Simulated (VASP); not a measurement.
# C (P-1) in VASP: single point with PBE

Aim: the single point of C with PBE.

Everything below comes from runs of VASP 6.6.1. Logs are shortened: lines on timing, memory, paths and dates and some standing lists are left out, and cuts for length are marked.

### Step 1. The cell of the first run

The typed cell holds 12 atoms: a = 2.525 Å, b = 2.525 Å, c = 12.413 Å, α = 87.67°, β = 85.33°, γ = 60.00°.

### Step 2. Single point, PBE (the part above a cut slid along it)

Contents of INCAR:

```
PREC     = Accurate       # precision mode
ENCUT    = 520            # plane-wave cutoff, eV
EDIFF    = 1E-6           # SCF threshold, eV
ISMEAR   = 0              # smearing method
SIGMA    = 0.05           # smearing width, eV
LREAL    = False          # projectors in reciprocal space
LASPH    = True           # aspherical terms in the spheres
NELM     = 60             # most SCF steps
ALGO     = Normal         # electronic algorithm
ISIF     = 2              # what is computed and relaxed
LWAVE    = False          # write WAVECAR
LCHARG   = False          # write CHGCAR
GGA      = PE             # functional
NBANDS   = 36             # bands
```

Contents of KPOINTS:

```
regular mesh
0
Gamma
  10 10 2
```

Contents of POSCAR:

```
C
1.0
    1.7857375322     -1.7857375322      0.0000000000
    1.7857375322      0.0000000000     -1.7857375322
    7.8572451417      6.4286551159      7.1429501288
C
12
Direct
    0.5583200000      0.6666666667      0.2708666667
   -0.0416800000      0.0000000000      0.1042000000
    0.1583200000      0.3333333333      0.4375333333
    0.3583200000      0.6666666667      0.7708666667
    0.7583200000      1.0000000000      0.6042000000
   -0.0416800000      0.3333333333      0.9375333333
    0.5083200000      0.6666666667      0.3958666667
    0.9083200000      1.0000000000      0.2292000000
    0.1083200000      0.3333333333      0.5625333333
    0.3083200000      0.6666666667      0.8958666667
   -0.2916800000      0.0000000000      0.7292000000
    0.3083200000      0.3333333333      0.0625333333
```

Potentials or basis: VASP PAW PBE potentials, release 64 (C).

Run with:

```sh
$ cat potpaw_PBE.64/C/POTCAR > POTCAR
$ mpirun -np 1 vasp_std > vasp.out
```

OUTCAR:

```text
PREC = Accurate
   ENCUT = 520
   EDIFF = 1E-6
   ISMEAR = 0
   LREAL = False
   LASPH = True
   NELM = 60
   ISIF = 2
   GGA = PE

 ion  position               nearest neighbor table
   1  0.558  0.667  0.271-   7 1.55   8 1.55   8 1.55   8 1.55
   2  0.958  0.000  0.104-   8 1.55  12 1.55  12 1.55  12 1.55
   3  0.158  0.333  0.438-   7 1.55   7 1.55   7 1.55   9 1.55
   4  0.358  0.667  0.771-  10 1.55  11 1.55  11 1.55  11 1.55
   5  0.758  0.000  0.604-  11 1.55   9 1.55   9 1.55   9 1.55
   6  0.958  0.333  0.938-  10 1.55  10 1.55  10 1.55  12 1.85
   7  0.508  0.667  0.396-   3 1.55   3 1.55   3 1.55   1 1.55
   8  0.908  0.000  0.229-   2 1.55   1 1.55   1 1.55   1 1.55
   9  0.108  0.333  0.563-   3 1.55   5 1.55   5 1.55   5 1.55
  10  0.308  0.667  0.896-   6 1.55   6 1.55   6 1.55   4 1.55
  11  0.708  0.000  0.729-   5 1.55   4 1.55   4 1.55   4 1.55
  12  0.308  0.333  0.063-   2 1.55   2 1.55   2 1.55   6 1.85

  LATTYP: Found a base centered monoclinic cell.
 ALAT       =     2.5254142369
 B/A-ratio  =     1.7320508076
 C/A-ratio  =     4.9152822910
 COS(beta)  =    -0.0813788459

  Lattice vectors:

 A1 = (   0.0000000000,   1.7857375322,  -1.7857375322)
 A2 = (  -1.7857375322,   0.0000000000,   1.7857375322)
 A3 = (   7.8572451417,   6.4286551159,   7.1429501288)

Analysis of symmetry for initial positions (statically):
=====================================================================
 Subroutine PRICEL returns:
 Original cell was already a primitive cell.

 Routine SETGRP: Setting up the symmetry group for a
 base centered monoclinic supercell.

 Subroutine GETGRP returns: Found  2 space group operations
 (whereof  1 operations were pure point group operations)
 out of a pool of  4 trial point group operations.

The static configuration has the point symmetry C_1 .
 The point group associated with its full space group is S_2 .

Analysis of symmetry for dynamics (positions and initial velocities):
=====================================================================
 Subroutine PRICEL returns:
 Original cell was already a primitive cell.

 Routine SETGRP: Setting up the symmetry group for a
 base centered monoclinic supercell.

 Subroutine GETGRP returns: Found  2 space group operations
 (whereof  1 operations were pure point group operations)
 out of a pool of  4 trial point group operations.

The dynamic configuration has the point symmetry C_1 .
 The point group associated with its full space group is S_2 .

 Subroutine INISYM returns: Found  2 space group operations
 (whereof  1 operations are pure point group operations),
 and found     1 'primitive' translations

----------------------------------------------------------------------------------------

                                     Primitive cell

  volume of cell :      68.3336

  direct lattice vectors                    reciprocal lattice vectors
     1.785737532 -1.785737532  0.000000000     0.167997813 -0.391994897  0.167997813
     1.785737532  0.000000000 -1.785737532     0.186664237  0.186664237 -0.373328473
     7.857245142  6.428655116  7.142950129     0.046666059  0.046666059  0.046666059

  length of vectors
     2.525414237  2.525414237 12.413123876     0.458373788  0.457232133  0.080827985

  position of ions in fractional coordinates (direct lattice)
     0.558320000  0.666666667  0.270866667
     0.958320000  1.000000000  0.104200000
     0.158320000  0.333333333  0.437533333
     0.358320000  0.666666667  0.770866667
     0.758320000  1.000000000  0.604200000
     0.958320000  0.333333333  0.937533333
     0.508320000  0.666666667  0.395866667
     0.908320000  1.000000000  0.229200000
     0.108320000  0.333333333  0.562533333
     0.308320000  0.666666667  0.895866667
     0.708320000  1.000000000  0.729200000
     0.308320000  0.333333333  0.062533333

  ion indices of the primitive-cell ions
   primitive index   ion index
                 1           1
                 2           2
                 3           3
                 4           4
                 5           5
                 6           6
                 7           7
                 8           8
                 9           9
                10          10
                11          11
                12          12

----------------------------------------------------------------------------------------

 KPOINTS: regular mesh

Automatic generation of k-mesh.
 Grid dimensions read from file:
 generate k-points for:   10   10    2

 Generating k-lattice:

  Cartesian coordinates                     Fractional coordinates (reciprocal lattice)
     0.016799781 -0.039199490  0.016799781     0.100000000  0.000000000  0.000000000
     0.018666424  0.018666424 -0.037332847     0.000000000  0.100000000  0.000000000
     0.023333030  0.023333030  0.023333030     0.000000000  0.000000000  0.500000000

  Length of vectors
     0.045837379  0.045723213  0.040413993

  Shift w.r.t. Gamma in fractional coordinates (k-lattice)
     0.000000000  0.000000000  0.000000000

 Subroutine IBZKPT returns following result:
 ===========================================

 Found    104 irreducible k-points:

 Following reciprocal coordinates:
            Coordinates               Weight
  0.000000  0.000000  0.000000      1.000000
  0.100000  0.000000  0.000000      2.000000
 -0.100000 -0.100000 -0.000000      2.000000
  0.200000  0.000000  0.000000      2.000000
 -0.200000 -0.200000 -0.000000      2.000000
  0.300000  0.000000  0.000000      2.000000
[... 16 lines left out ...]
  0.300000  0.400000  0.000000      2.000000
 -0.200000  0.100000 -0.000000      2.000000
 [... further k-points ...]
   k-points           NKPTS =    104   k-points in BZ     NKDIM =    104   number of bands    NBANDS=     36
   number of dos      NEDOS =    301   number of ions     NIONS =     12
   total plane-waves  NPLWV =  38400
   dimension x,y,z NGX =    20 NGY =   20 NGZ =   96
   dimension x,y,z NGXF=    40 NGYF=   40 NGZF=  192
   ions per type =              12
   NGX,Y,Z   is equivalent  to a cutoff of  13.17, 13.17, 12.86 a.u.
   NGXF,Y,Z  is equivalent  to a cutoff of  26.33, 26.33, 25.71 a.u.
 SYSTEM =  unknown system
   PREC   = accura    normal or accurate (medium, high low for compatibility)
   ISTART =      0    job   : 0-new  1-cont  2-samecut
   ICHARG =      2    charge: 1-file 2-atom 10-const
   ISPIN  =      1    spin polarized calculation?
   LNONCOLLINEAR =      F non collinear calculations
   LSORBIT =      F    spin-orbit coupling
   LASPH  =      T    aspherical Exc in radial PAW
   ENCUT  =  520.0 eV  38.22 Ry    6.18 a.u.   4.70  4.70 23.08*2*pi/ulx,y,z
   NELM   =     60;   NELMIN=  2; NELMDL= -5     # of ELM steps
   EDIFF  = 0.1E-05   stopping-criterion for ELM
   LREAL  =      F    real-space projection
   EDIFFG = 0.1E-04   stopping-criterion for IOM
   NSW    =      0    number of steps for IOM
   IBRION =     -1    ionic relax: 0-MD 1-quasi-New 2-CG
   NFREE  =      0    steps in history (QN), initial steepest desc. (CG)
   ISIF   =      2    stress and relaxation
   ISYM   =      2    0-nonsym 1-usesym 2-fastsym
   POTIM  = 0.5000    time-step for ionic-motion
   TEBEG  =    0.0;   TEEND  =   0.0 temperature during run
   PSTRESS=    0.0 pullay stress
   NELECT =      48.0000    total number of electrons
   NUPDOWN=      -1.0000    fix difference up-down
   EMIN   =  10.00;   EMAX   =-10.00  energy-range for DOS
   EFERMI =   0.00;   METHOD = LEGACY
   ISMEAR =     0;   SIGMA  =   0.05  broadening in eV -4-tet -1-fermi 0-gaus
   EFERMI_NEDOS =   21; number of points for ismear=-14 and -15
   IALGO  =     38    algorithm
   IMIX   =      4    mixing-type and parameters
     AMIX     =   0.40;   BMIX     =  1.00
     AMIX_MAG =   1.60;   BMIX_MAG =  1.00
  volume/ion in A,a.u.               =       5.69        38.43
  Fermi-wavevector in a.u.,A,eV,Ry     =   1.455271  2.750063 28.814604  2.117814
  Thomas-Fermi vector in A             =   2.572325
   LORBIT       =      0    0 simple, 1 ext, 2 COOP (PROOUT), +10 PAW based schemes
   GGA     = PE    functional components
   LHFCALC =     F    Hartree Fock is set to
   AEXX    =    0.0000 exact exchange contribution
   IVDW    =     0    specifies the selected vdW correction
   LEPSILON=     F    determine dielectric tensor
   LRPA    =     F    only Hartree local field effects (RPA)
 non-spin polarized calculation
 Gauss-broadening in eV      SIGMA  =   0.05
  energy-cutoff  :      520.00
  volume of cell :       68.33
 maximum number of plane-waves:      1867
   NGX =  9   NGY =  9   NGZ = 47

 number of electron      47.9999996 magnetization

 Free energy of the ion-electron system (eV)
  ---------------------------------------------------
  ext. energy  EPLUGINS =         0.00000000
  ---------------------------------------------------
  free energy    TOTEN  =      -105.66825106 eV

  energy without entropy =     -105.66726662  energy(sigma->0) =     -105.66775884

 E-fermi :  10.0591     XC(G=0): -13.2691

 val. band max:       10.0459281474   @ k =   0.5000   0.1000   0.0000
 cond. band min:      10.0705290596   @ k =   0.5000   0.1000   0.5000
 fundamental gap:      0.0246009122
 Fermi energy:        10.0590967303

 k-point     1 :       0.0000    0.0000    0.0000
  band No.  band energies     occupation
      1     -11.7380      2.00000
      2     -10.9713      2.00000
      3     -10.9706      2.00000
      4      -8.7676      2.00000
      5      -8.6796      2.00000
      6      -6.0111      2.00000
[... 28 lines left out ...]
     35      17.6927      0.00000
     36      17.8223      0.00000

 k-point     2 :       0.1000    0.0000    0.0000
  band No.  band energies     occupation
      1     -11.4911      2.00000
      2     -10.7868      2.00000
      3     -10.6649      2.00000
      4      -8.6101      2.00000
      5      -8.3617      2.00000
      6      -5.8051      2.00000
[... 28 lines left out ...]
     35      18.1977      0.00000
     36      18.2537      0.00000

 k-point     3 :      -0.1000   -0.1000   -0.0000
  band No.  band energies     occupation
      1     -11.4908      2.00000
      2     -10.7871      2.00000
      3     -10.6639      2.00000
      4      -8.6113      2.00000
      5      -8.3598      2.00000
      6      -5.8055      2.00000
[... 28 lines left out ...]
     35      18.0536      0.00000
     36      18.1950      0.00000
[... 742 lines left out ...]
 k-point    23 :       0.3000    0.4000    0.0000
  band No.  band energies     occupation
      1      -8.5900      2.00000
      2      -8.0239      2.00000
      3      -7.6867      2.00000
      4      -6.0424      2.00000
      5      -5.4529      2.00000
      6      -3.3713      2.00000
[... 28 lines left out ...]
     35      19.4665      0.00000
     36      19.6396      0.00000

 k-point    24 :      -0.2000    0.1000   -0.0000
  band No.  band energies     occupation
      1     -10.0280      2.00000
      2      -9.3954      2.00000
      3      -9.1551      2.00000
      4      -7.3183      2.00000
      5      -6.8530      2.00000
      6      -4.5560      2.00000
[... 28 lines left out ...]
     35      19.4752      0.00000
     36      20.0347      0.00000

 [... further k-points ...]

------------------------ aborting loop because EDIFF is reached ----------------------------------------

  FORCE on cell =-STRESS in cart. coord.  units (eV):
  Direction    XX          YY          ZZ          XY          YZ          ZX
  --------------------------------------------------------------------------------------
  -------------------------------------------------------------------------------------
  Total       -7.7324074      5.2068502      6.1478023      2.5480642      7.0210515     -0.4266132
  in kB     -181.2972355    122.0819734    144.1439275     59.7429720    164.6184908    -10.0025507
  external PRESSURE =      28.3095551 kB  Pullay stress =       0.0000000 kB

 VOLUME and BASIS-vectors are now :
 -----------------------------------------------------------------------------
  energy-cutoff  :      520.00
  volume of cell :       68.33
      direct lattice vectors                 reciprocal lattice vectors
     1.785737532 -1.785737532  0.000000000     0.167997813 -0.391994897  0.167997813
     1.785737532  0.000000000 -1.785737532     0.186664237  0.186664237 -0.373328473
     7.857245142  6.428655116  7.142950129     0.046666059  0.046666059  0.046666059

 POSITION                                       TOTAL-FORCE (eV/Angst)
 -----------------------------------------------------------------------------------
      4.31577      0.74430      0.74430        -0.054104     -0.060959     -0.032256
      2.53003     -1.04144      0.74430        -0.094519     -0.095761      0.837708
      4.31577      2.53003      2.53003        -0.037242     -0.038624     -0.033761
      7.88725      4.31577      4.31577         0.108440     -0.396148     -0.473794
      6.10151      2.53003      4.31577        -0.015969     -0.067739     -0.051314
      9.67298      4.31577      6.10151         1.328006     -4.063153     -1.413522
      5.20864      1.63716      1.63716         0.015969      0.067739      0.051314
      3.42290     -0.14857      1.63716        -0.108440      0.396148      0.473794
      5.20864      3.42290      3.42290         0.037242      0.038624      0.033761
      8.78011      5.20864      5.20864         0.094519      0.095761     -0.837708
      6.99438      3.42290      5.20864         0.054104      0.060959      0.032256
      1.63716     -0.14857     -0.14857        -1.328006      4.063153      1.413522
 -----------------------------------------------------------------------------------
    total drift:                                0.000002     -0.000003      0.000003

  FREE ENERGIE OF THE ION-ELECTRON SYSTEM (eV)
  ---------------------------------------------------
  free  energy   TOTEN  =      -105.6682510615 eV

  energy  without entropy=     -105.6672666218  energy(sigma->0) =     -105.66775884
```

It took 2.7 min on 1 thread of Intel Xeon Platinum 8559C (Emerald Rapids), shared host; peak memory 0.28 GiB.

What came out:

* Free energy: -105.6683 eV
* Pressure: 2.8 GPa
* Largest force: 4.502 eV/Å
* Band gap on the k mesh: zero (bands 24 and 25 overlap by 0.54 eV)

Forces on the atoms (eV/Å):
```
C   -0.054 -0.061 -0.032
C   -0.095 -0.096  0.838
C   -0.037 -0.039 -0.034
C    0.108 -0.396 -0.474
C   -0.016 -0.068 -0.051
C    1.328 -4.063 -1.414
C    0.016  0.068  0.051
C   -0.108  0.396  0.474
C    0.037  0.039  0.034
C    0.095  0.096 -0.838
C    0.054  0.061  0.032
C   -1.328  4.063  1.414
```

Caveat: the cell differs from its parent crystal (the part above a cut slid along it); the stress differs along the axes, from -18 to 14 GPa; forces of over 1 eV/Å act on the atoms, so gaps and moduli don't describe the material at rest.

The gap in the log of VASP goes by the Fermi energy; the results here count the filled bands.